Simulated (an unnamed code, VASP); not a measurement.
# Two plane-wave programs on Sb

```
Sb
1.0
     1.97051    1.13767    4.45962
    -1.97051    1.13767    4.45962
     0.00000   -2.27535    4.45962
Sb
2
Direct
  0.23364 0.23364 0.23364
  0.76636 0.76636 0.76636
```

Alike in both runs: task single point; functional PBEsol; k mesh 18 × 18 × 18; occupations gaussian, width 0.15 eV; no spin polarisation.

|  | VASP | unnamed code |
| --- | --- | --- |
| version | VASP 6.6.1 | unnamed code |
| potentials or method | VASP PAW PBE potentials, release 64 (Sb) | scalar-relativistic, plane waves, PAW |
| plane-wave cutoff (eV) | 520 | 420 |
| valence electrons in the cell | 10 | 30 |

|  | VASP | unnamed code | unnamed code less VASP |
| --- | --- | --- | --- |
| gap on the k mesh at the Fermi level (eV) | none | none | - |
| pressure (GPa) | 0.7 | 0.5 | -0.18 |
| traceless stress, the component that is largest in VASP (GPa) | -4.16 | -4.22 | -0.062 |
| rms of the force components (eV/Å) | 0.124 | 0.160 | +0.0358 |

VASP's potentials were made for PBE, not for PBEsol. Atom by atom the forces differ by 0.036 eV/Å (rms over components). A gap of «none» marks a metal or a gap that the smearing closes. VASP's potentials hold 10 valence electrons a cell and the unnamed code's 30, so a difference there can come from the potentials and not from the codes.

Neither program's run includes spin-orbit coupling.

Run times:

|  | VASP | unnamed code |
| --- | --- | --- |
| wall time | not given | 35 s |
| run on | 1 core | 1 thread |
| processor | Intel Xeon 8259CL | Arm Neoverse V1 |
| launch command | `mpirun -np 1 vasp_std > vasp.out` | `dft run input.yaml --threads 1 --pin off --max-ram 2560MiB --backend cpu --events-out ev --progress --plain --runs-dir out` |

Each time is that of a single run on a shared host, so it is rough. A run may also have computed things that aren't shown. The unnamed code was a development build. These times show the scale of the cost.
